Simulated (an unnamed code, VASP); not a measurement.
**Two plane-wave programs on TiH2**

```
Ti H
1.0
    -1.59650    1.59650    2.13350
     1.59650   -1.59650    2.13350
     1.59650    1.59650   -2.13350
Ti H
1 2
Direct
  0.00000 0.00000 0.00000
  0.75000 0.25000 0.50000
  0.25000 0.75000 0.50000
```

Alike in both runs: task single point; functional PBEsol; k mesh 18 × 18 × 18; occupations gaussian, width 0.1 eV; no spin polarisation.

```csv
,VASP,unnamed code
version,VASP 6.6.1,unnamed code
potentials or method,"VASP PAW PBE potentials, release 64 (Ti_sv, H)","scalar-relativistic, plane waves, PAW"
plane-wave cutoff (eV),520,420
valence electrons in the cell,14,14
```

VASP gave:

```
gap on the k mesh at the Fermi level (eV)                     : none
pressure (GPa)                                                : -5.5
traceless stress, the component that is largest in VASP (GPa) : -0.36
```

Estimate the unnamed code's values.

gap on the k mesh at the Fermi level (eV): none; pressure (GPa): -5.5; traceless stress, the component that is largest in VASP (GPa): -0.35.

VASP's potentials were made for PBE, not for PBEsol. A gap of «none» marks a metal or a gap that the smearing closes.

Time and hardware:

|  | VASP | unnamed code |
| --- | --- | --- |
| wall time | not given | 9.6 s |
| run on | 1 core | 1 thread |
| processor | Intel Xeon Platinum 8559C (Emerald Rapids) | Arm Neoverse V1 |
| launch command | `mpirun -np 1 vasp_std > vasp.out` | `dft run input.yaml --threads 1 --pin off --max-ram 2560MiB --backend cpu --events-out ev --progress --plain --runs-dir out` |

Each run was timed once on a host shared with other jobs, which can slow it. A run may also have computed things that aren't shown. The unnamed code was a development build.
